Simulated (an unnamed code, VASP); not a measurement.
**One calculation of Al4N3, two programs**

```
Al N
1.0
     2.32017   -2.32017    0.00000
     2.32017    2.32017    0.00000
     0.00000    0.00000   35.03713
Al N
4 3
Direct
  0.75000 0.25000 0.24321
  0.25000 0.75000 0.19211
  0.25000 0.25000 0.30925
  0.75000 0.75000 0.30925
  0.75000 0.25000 0.18825
  0.25000 0.25000 0.36287
  0.75000 0.75000 0.36287
```

Alike in both runs: functional PBE; k mesh 6 × 6 × 1; occupations gaussian, width 0.1 eV; no spin polarisation.

The unnamed code relaxed the structure, and its values are those at the end. VASP's run is a single point on that final structure, the one shown.

```csv
,VASP,unnamed code
version,VASP 6.6.1,unnamed code
potentials or method,"VASP PAW PBE potentials, release 64 (Al, N), cutoff 520 eV","scalar-relativistic, plane waves, PAW"
valence electrons in the cell,27,27
```

|  | VASP | unnamed code | unnamed code less VASP |
| --- | --- | --- | --- |
| gap on the k mesh at the Fermi level (eV) | none | none | - |
| rms of the force components (eV/Å) | 0.008 | 0.001 | -0.0068 |

A gap of «none» marks a metal or a gap that the smearing closes. The unnamed code's warnings: slab cell height set.

Run times:

- unnamed code: 147 s of wall time on 1 thread of an Arm Neoverse V1, started by `dft run input.yaml --threads 1 --pin off --max-ram 2048MiB --backend cpu --events-out ev --progress --plain --runs-dir out`.

Each run was timed once on a shared host, so it is rough. The unnamed code's time covers its whole relaxation, of 13 steps. The unnamed code was a development build.
